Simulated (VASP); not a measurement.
# Al15N15O (a cell with a defect) in VASP: a series of runs

The runs below take Al15N15O (a cell with a defect) through electric field gradients, with PBE.

Program: VASP 6.6.1. These are calculated values, not measurements. Logs are shortened: lines on timing, memory, paths and dates and some standing lists are left out, and cuts for length are marked.

### Step 1. The cell of the first run

The cell holds a defect, 31 atoms: a = 6.260 Å, b = 6.260 Å, c = 10.035 Å, α = 90.00°, β = 90.00°, γ = 120.00°.

### Step 2. Electric field gradients, PBE, collinear spin

Input file INCAR:

```
SYSTEM = Al15N15O
PREC     = Accurate       ! precision mode
ENCUT    = 520            ! plane-wave cutoff, eV
EDIFF    = 1E-8           ! SCF threshold, eV
ISMEAR   = -1             ! smearing method
SIGMA    = 0.01           ! smearing width, eV
LREAL    = Auto         
LASPH    = .TRUE.         ! aspherical terms in the spheres
NELM     = 200            ! most SCF steps
ALGO     = Normal         ! electronic algorithm
ISIF     = 2              ! what is computed and relaxed
LWAVE    = .FALSE.        ! write WAVECAR
LCHARG   = .FALSE.        ! write CHGCAR
ISPIN    = 2              ! spin polarisation
MAGMOM   = 0.03 0 0 0.01 0.01 0 0 0 0 0 0 0.01 0 0 0 0.08 0.06 0.05 0.47 0.43 0.02 0.04 0.01 0.42 0.06 0.06 0 0.05 0.04 0 0 ! initial moments
LORBIT   = 11             ! projections on sites
NUPDOWN  = 3.0            ! fixed moment
GGA      = PE             ! functional
LEFG     = .TRUE.       
NELECT   = 127.0        
NBANDS   = 88             ! bands
GGA_COMPAT= .FALSE.      
ISYM     = -1           
KPAR     = 1
```

Input file KPOINTS:

```
explicit points
4
Reciprocal
  0.25000000   0.25000000   0.25000000 2
  0.25000000   0.25000000   0.75000000 2
  0.25000000   0.75000000   0.25000000 2
  0.25000000   0.75000000   0.75000000 2
```

Input file POSCAR:

```
Al15N15O
1.0
    6.2595139128      0.0000000578      0.0000000000
   -3.1297570064      5.4208980350      0.0000000000
    0.0000000000      0.0000000000     10.0348065929
Al O N
15 1 15
Direct
    0.3434784596      0.1940472351      0.2582999249
    0.3359299387      0.1672371463      0.7509104192
    0.1635216777      0.3354144123      0.9977972910
    0.3403416161      0.6587429928      0.2555156931
    0.1686006043      0.8334715433      0.5024158335
    0.3374866468      0.6753405430      0.7486550273
    0.1662104655      0.8360783137      1.0088415808
    0.8262853840      0.1613762840      0.2456152317
    0.6598308775      0.3342828797      0.4971092282
    0.8311468210      0.1675120381      0.7444435603
    0.6682205545      0.3340798988      0.9980378291
    0.8131633638      0.6555266555      0.2538554643
    0.6688761076      0.8272747873      0.5016970192
    0.8364696426      0.6689357761      0.7500963898
    0.6669596032      0.8349118581      0.9966071343
    0.3330601034      0.1522835632      0.4460947803
    0.1548518739      0.3291018545      0.1851478792
    0.3313014056      0.1688718578      0.9402584929
    0.1720222909      0.3378153534      0.7085324190
    0.3529234204      0.7033750089      0.4405427964
    0.1679363032      0.8380612721      0.1977548543
    0.3311749727      0.6717040944      0.9390206181
    0.1697380645      0.8371578240      0.6909724032
    0.7839323692      0.1393319171      0.4313518906
    0.6699566296      0.3283377227      0.1827394219
    0.8309327538      0.1680520874      0.9328773752
    0.6665768188      0.3344868962      0.6874013402
    0.8415390146      0.6700828688      0.4465320873
    0.6680548092      0.8351520444      0.1813280851
    0.8346498208      0.6695130819      0.9384045629
    0.6708339045      0.8333315682      0.6913525794
```

Potentials or basis: VASP PAW PBE potentials, release 64 (Al, O, N).

On the command line:

```console
$ cat potpaw_PBE.64/Al/POTCAR potpaw_PBE.64/O/POTCAR potpaw_PBE.64/N/POTCAR > POTCAR
$ mpirun -np 4 vasp_std > vasp.out
```

OUTCAR:

```text
SYSTEM = Al15N15O
   PREC = Accurate
   ENCUT = 520
   EDIFF = 1E-8
   ISMEAR = -1
   LREAL = Auto
   LASPH = .TRUE.
   NELM = 200
   ISIF = 2
   ISPIN = 2
   LORBIT = 11
   NUPDOWN = 3.0
   GGA = PE
   NELECT = 127.0
   ISYM = -1

 ion  position               nearest neighbor table
   1  0.343  0.194  0.258-  16 1.90  17 1.91  25 1.93  21 2.02  12 2.91   4 2.92   9 2.95   8 3.13
                             5 3.13   8 3.14   3 3.14  11 3.15   7 3.17   4 3.34  12 3.35
   2  0.336  0.167  0.751-  19 1.86  23 1.89  18 1.90  27 1.90  11 3.07   5 3.08   6 3.08   3 3.09
                             9 3.09  10 3.10  14 3.12  14 3.14   7 3.15  10 3.16   6 3.18
   3  0.164  0.335  0.998-  17 1.88  18 1.90  22 1.92  26 1.92   8 3.09   2 3.09  11 3.10   6 3.11
                            10 3.12  15 3.12   4 3.13   7 3.13   7 3.14  15 3.14   1 3.14  11 3.16
   4  0.340  0.659  0.256-  20 1.87  17 1.93  29 1.93  21 1.99   1 2.92  12 2.97  13 3.05   8 3.10
                             5 3.11   7 3.12   3 3.13  15 3.15   8 3.17  12 3.29   1 3.34
   5  0.169  0.833  0.502-  16 1.82  20 1.82  28 1.86  23 1.89   6 3.04  14 3.07   2 3.08   9 3.11
                            13 3.11   4 3.11   1 3.13  13 3.15  12 3.15   9 3.16
   6  0.337  0.675  0.749-  19 1.87  23 1.88  31 1.90  22 1.91   5 3.04  13 3.06  15 3.06   2 3.08
                            10 3.09   3 3.11  14 3.12  14 3.14   7 3.17  10 3.17   2 3.18
   7  0.166  0.836  0.009-  21 1.90  22 1.92  18 1.93  30 1.93  12 3.12   4 3.12  15 3.12   3 3.13
                            11 3.13  11 3.13   3 3.14  15 3.14   2 3.15  14 3.15   1 3.17   6 3.17
   8  0.826  0.161  0.246-  25 1.86  24 1.88  17 1.88  29 1.88  15 3.06  11 3.06   3 3.09   4 3.10
                             9 3.12  12 3.13   1 3.13  12 3.14   1 3.14  13 3.14   4 3.17
   9  0.660  0.334  0.497-  16 1.85  24 1.86  28 1.89  27 1.91   1 2.95  12 3.00  13 3.06  10 3.09
[... 15 lines left out ...]
  18  0.331  0.169  0.940-   2 1.90   3 1.90  11 1.92   7 1.93
  19  0.172  0.338  0.709-   2 1.86   6 1.87  10 1.88
  20  0.353  0.703  0.441-   5 1.82  13 1.83   4 1.87
  21  0.168  0.838  0.198-   7 1.90   4 1.99  12 2.00   1 2.02
  22  0.331  0.672  0.939-  15 1.91   6 1.91   3 1.92   7 1.92
  23  0.170  0.837  0.691-   6 1.88   2 1.89   5 1.89  14 1.90
  24  0.784  0.139  0.431-  13 1.85   9 1.86   8 1.88
  25  0.670  0.328  0.183-  11 1.85   8 1.86  12 1.92   1 1.93
  26  0.831  0.168  0.933-  10 1.89  11 1.90  15 1.92   3 1.92
  27  0.667  0.334  0.687-  10 1.89   2 1.90   9 1.91  14 1.92
  28  0.842  0.670  0.447-   5 1.86  13 1.87   9 1.89  12 1.94
  29  0.668  0.835  0.181-  15 1.85   8 1.88  12 1.91   4 1.93
  30  0.835  0.670  0.938-  14 1.89  15 1.90  11 1.91   7 1.93
  31  0.671  0.833  0.691-  14 1.88  10 1.89   6 1.90  13 1.90

IMPORTANT INFORMATION: All symmetrisations will be switched off!
NOSYMM: (Re-)initialisation of all symmetry stuff for point group C_1.

----------------------------------------------------------------------------------------

                                     Primitive cell

  volume of cell :     340.5029

  direct lattice vectors                    reciprocal lattice vectors
     6.259513913  0.000000058  0.000000000     0.159756813  0.092235641  0.000000000
    -3.129757006  5.420898035  0.000000000    -0.000000002  0.184471279  0.000000000
     0.000000000  0.000000000 10.034806593     0.000000000  0.000000000  0.099653141

  length of vectors
     6.259513913  6.259513913 10.034806593     0.184471279  0.184471279  0.099653141

  position of ions in fractional coordinates (direct lattice)
     0.343478460  0.194047235  0.258299925
     0.335929939  0.167237146  0.750910419
     0.163521678  0.335414412  0.997797291
     0.340341616  0.658742993  0.255515693
     0.168600604  0.833471543  0.502415834
     0.337486647  0.675340543  0.748655027
[... 23 lines left out ...]
     0.834649821  0.669513082  0.938404563
     0.670833905  0.833331568  0.691352579

  ion indices of the primitive-cell ions
   primitive index   ion index
                 1           1
                 2           2
                 3           3
                 4           4
                 5           5
                 6           6
[... 23 lines left out ...]
                30          30
                31          31

----------------------------------------------------------------------------------------

 KPOINTS: explicit points

Read explicit list of k-points.

 Found      4 k-points:

 Following reciprocal coordinates:
[... 74 lines left out ...]
 cond. band min:       5.7922230677   @ k =   0.2500   0.2500   0.7500
 fundamental gap:     -4.1361665259
 Fermi energy:        10.1732316104

 spin component 1

 k-point     1 :       0.2500    0.2500    0.2500
  band No.  band energies     occupation
      1     -12.3905      1.00000
      2      -9.1988      1.00000
      3      -8.7401      1.00000
      4      -8.6052      1.00000
      5      -8.4865      1.00000
      6      -8.1636      1.00000
[... 301 lines left out ...]
     74      11.7763      0.00000
     75      11.7982      0.00000
 Fermi energy:         5.6891244169

 spin component 2

 k-point     1 :       0.2500    0.2500    0.2500
  band No.  band energies     occupation
      1     -12.2626      1.00000
      2      -9.1057      1.00000
      3      -8.6262      1.00000
      4      -8.4839      1.00000
      5      -8.3740      1.00000
      6      -8.0240      1.00000
[... 301 lines left out ...]
     74      11.8718      0.00000
     75      11.9236      0.00000
 [bands above 75 left out]

------------------------ aborting loop because EDIFF is reached ----------------------------------------

  FORCE on cell =-STRESS in cart. coord.  units (eV):
  Direction    XX          YY          ZZ          XY          YZ          ZX
  --------------------------------------------------------------------------------------
  -------------------------------------------------------------------------------------
  Total       14.7311381     11.2483624     17.2952612     -1.7267232      0.8123318      0.5424172
  in kB       69.3148083     52.9272131     81.3798438     -8.1247957      3.8222859      2.5522498
  external PRESSURE =      67.8739551 kB  Pullay stress =       0.0000000 kB

 VOLUME and BASIS-vectors are now :
 -----------------------------------------------------------------------------
  energy-cutoff  :      520.00
  volume of cell :      340.50
      direct lattice vectors                 reciprocal lattice vectors
     6.259513913  0.000000058  0.000000000     0.159756813  0.092235641  0.000000000
    -3.129757006  5.420898035  0.000000000    -0.000000002  0.184471279  0.000000000
     0.000000000  0.000000000 10.034806593     0.000000000  0.000000000  0.099653141

 POSITION                                       TOTAL-FORCE (eV/Angst)
 -----------------------------------------------------------------------------------
      1.54269      1.05191      2.59199         0.016204     -0.204212     -0.059899
      1.57935      0.90658      7.53524         0.150844     -0.096556     -0.136015
     -0.02620      1.81825     10.01270        -0.170391      0.008623     -0.090680
      0.06867      3.57098      2.56405        -0.028469     -0.063188     -0.248584
     -1.55321      4.51816      5.04165        -0.219057      0.201359      0.007783
     -0.00115      3.66095      7.51261         0.086432     -0.087952     -0.047566
[... 23 lines left out ...]
      3.12909      3.62936      9.41671         0.164926     -0.144085      0.109216
      1.59097      4.51741      6.93759        -0.190857      0.104296     -0.060172
 -----------------------------------------------------------------------------------
    total drift:                               -0.009914      0.007583      0.003891

  FREE ENERGIE OF THE ION-ELECTRON SYSTEM (eV)
  ---------------------------------------------------
  free  energy   TOTEN  =      -216.5043917695 eV

  energy  without entropy=     -216.5043886699  energy(sigma->0) =     -216.50439022

 Electric field gradients (V/A^2)
---------------------------------------------------------------------
 ion       V_xx      V_yy      V_zz      V_xy      V_xz      V_yz
---------------------------------------------------------------------
   1     -10.279    -2.044    12.323     0.934    -4.247    -1.164
   2      -3.094    -2.925     6.019     4.324     2.955    -1.308
   3       0.231     1.290    -1.521     0.439     1.597     0.253
   4       6.438     0.982    -7.421    -2.247     2.389    -7.378
   5     -20.798    12.725     8.073    -2.898     7.539    -6.333
   6      -3.577    -6.193     9.770     2.247    -0.390     4.031
[... 23 lines left out ...]
  30       1.398     1.187    -2.585    -0.014     3.450     1.926
  31       2.932     1.418    -4.350    -1.038    -2.747    -1.664
---------------------------------------------------------------------

 Electric field gradients after diagonalization (V/A^2)
 (convention: |V_zz| > |V_xx| > |V_yy|)
----------------------------------------------------------------------
 ion       V_xx      V_yy      V_zz     asymmetry (V_yy - V_xx)/ V_zz
----------------------------------------------------------------------
   1     -11.107    -2.101    13.208       0.682
   2       6.894     1.101    -7.995       0.725
   3       1.743     0.724    -2.467       0.413
   4       9.076     2.683   -11.759       0.544
   5      18.332     4.366   -22.698       0.615
   6      -8.260    -2.472    10.732       0.539
[... 23 lines left out ...]
  30       3.789     1.247    -5.036       0.505
  31       3.949     1.828    -5.777       0.367
----------------------------------------------------------------------

           NMR quadrupolar parameters

 Cq : quadrupolar parameter    Cq=e*Q*V_zz/h
 eta: asymmetry parameters     (V_yy - V_xx)/ V_zz
 Q  : nuclear electric quadrupole moment in mb (millibarn)
----------------------------------------------------------------------
 ion       Cq(MHz)       eta       Q (mb)
----------------------------------------------------------------------
   1       0.032       0.682       1.000
   2      -0.019       0.725       1.000
   3      -0.006       0.413       1.000
   4      -0.028       0.544       1.000
   5      -0.055       0.615       1.000
   6       0.026       0.539       1.000
[... 23 lines left out ...]
  30      -0.012       0.505       1.000
  31      -0.014       0.367       1.000
----------------------------------------------------------------------

 total charge

# of ion       s       p       d       tot
------------------------------------------
    1        0.356   0.399   0.000   0.755
    2        0.373   0.449   0.000   0.822
    3        0.368   0.434   0.000   0.802
    4        0.361   0.421   0.000   0.783
    5        0.379   0.459   0.000   0.838
    6        0.372   0.446   0.000   0.818
[... 23 lines left out ...]
   30        1.224   2.630   0.000   3.853
   31        1.225   2.646   0.000   3.871
--------------------------------------------------
tot         25.601  49.199   0.000  74.800

 magnetization (x)

# of ion       s       p       d       tot
------------------------------------------
    1        0.014   0.026   0.000   0.041
    2       -0.002  -0.002   0.000  -0.004
    3        0.003   0.002   0.000   0.005
    4        0.001   0.011   0.000   0.012
    5        0.009   0.010   0.000   0.019
    6       -0.002  -0.003   0.000  -0.004
[... 23 lines left out ...]
   30        0.001   0.002   0.000   0.003
   31        0.000   0.004   0.000   0.004
--------------------------------------------------
tot          0.148   1.525   0.000   1.673
```

Run time: 2.4 min. Hardware: 4 MPI ranks of Intel Xeon 6975P-C (Granite Rapids), shared host; peak memory 0.28 GiB.

What came out:

```yaml
Free_energy: -216.5044 eV
Largest_force: 0.372 eV/Å
Net_moment: 3.00 μB per cell
Site_moments: Al +0.04, -0.00, +0.01, +0.02, +0.00, -0.01 (each value once); O +0.07; N +0.05, +0.04, +0.41, +0.39, +0.02, +0.01, +0.37, +0.06, +0.00 (each value once) μB
Largest_electric_field_gradient_by_atom: Al +13.2, -8.0, -2.5, -11.8, -22.7, +10.7, -11.6, +6.5, -18.9, +9.2, -7.0, +6.8, -18.7, -2.9, -6.3; O -43.0; N +5.3, +5.2, +76.1, +58.7, +4.2, +6.0, -5.1, +58.0, +3.6, +3.1, -2.8, -4.7, +3.5, -5.0, -5.8 V/Å²
Valence_electrons_inside_the_program's_atomic_spheres: Al 0.76, 0.82, 0.80, 0.78, 0.84, 0.79, 0.83, 0.81 (each value once); O 5.13; N 3.85, 3.75, 3.79, 3.78, 3.84, 3.88, 3.77, 3.87, 3.86 (each value once)
```

Forces on the atoms (eV/Å):
```
Al   0.016 -0.204 -0.060
Al   0.151 -0.097 -0.136
Al  -0.170  0.009 -0.091
Al  -0.028 -0.063 -0.249
Al  -0.219  0.201  0.008
Al   0.086 -0.088 -0.048
Al  -0.114  0.065 -0.115
Al   0.193 -0.063 -0.193
Al  -0.179  0.024 -0.043
Al   0.158 -0.012 -0.092
Al  -0.096  0.068 -0.139
Al   0.222  0.071 -0.112
Al   0.134  0.002  0.146
Al   0.163 -0.097 -0.108
Al  -0.083  0.120 -0.131
O    0.210 -0.080 -0.091
N   -0.056  0.138  0.255
N    0.223 -0.076  0.094
N   -0.302  0.059  0.209
N    0.044 -0.141  0.023
N   -0.202  0.042  0.138
N    0.157 -0.085  0.144
N   -0.115  0.073  0.149
N    0.081  0.190  0.047
N   -0.144  0.107  0.048
N    0.155 -0.095  0.045
N   -0.181  0.080  0.072
N   -0.007 -0.123 -0.079
N   -0.071  0.018  0.259
N    0.165 -0.144  0.109
N   -0.191  0.104 -0.060
```

Electric field gradients, principal values (V/Å²):
| atom | least | middle | greatest (by size) |
| --- | --- | --- | --- |
| 1 Al | -2.101 | -11.107 | 13.208 |
| 2 Al | 1.101 | 6.894 | -7.995 |
| 3 Al | 0.724 | 1.743 | -2.467 |
| 4 Al | 2.683 | 9.076 | -11.759 |
| 5 Al | 4.366 | 18.332 | -22.698 |
| 6 Al | -2.472 | -8.260 | 10.732 |
| 7 Al | 5.372 | 6.255 | -11.626 |
| 8 Al | -0.967 | -5.581 | 6.547 |
| 9 Al | 1.685 | 17.229 | -18.914 |
| 10 Al | -2.943 | -6.265 | 9.208 |
| 11 Al | 1.951 | 5.044 | -6.996 |
| 12 Al | -0.926 | -5.863 | 6.789 |
| 13 Al | 6.160 | 12.576 | -18.736 |
| 14 Al | 0.244 | 2.705 | -2.949 |
| 15 Al | 1.224 | 5.069 | -6.293 |
| 16 O | 20.892 | 22.135 | -43.027 |
| 17 N | -0.854 | -4.431 | 5.285 |
| 18 N | -0.085 | -5.139 | 5.225 |
| 19 N | -37.444 | -38.673 | 76.118 |
| 20 N | -24.799 | -33.907 | 58.707 |
| 21 N | -1.809 | -2.406 | 4.215 |
| 22 N | -1.676 | -4.364 | 6.041 |
| 23 N | 1.674 | 3.462 | -5.136 |
| 24 N | -28.444 | -29.594 | 58.038 |
| 25 N | -0.306 | -3.271 | 3.577 |
| 26 N | -0.073 | -3.073 | 3.146 |
| 27 N | 0.799 | 2.046 | -2.844 |
| 28 N | 0.098 | 4.579 | -4.677 |
| 29 N | -0.491 | -2.964 | 3.455 |
| 30 N | 1.247 | 3.789 | -5.036 |
| 31 N | 1.828 | 3.949 | -5.777 |

Caveat: the cell carries a net charge on a neutralising background, which shifts energy and pressure; the cell is charged against a uniform background, so pressure and absolute levels hang on convention; the moment is held away from its start; without QUAD_EFG the Cq values of the log hold for a quadrupole moment of 1 mb, not for the nuclei; the total moment is fixed, so each spin has its own Fermi level and the state may be an excited one.

[end of part 1 of 2]
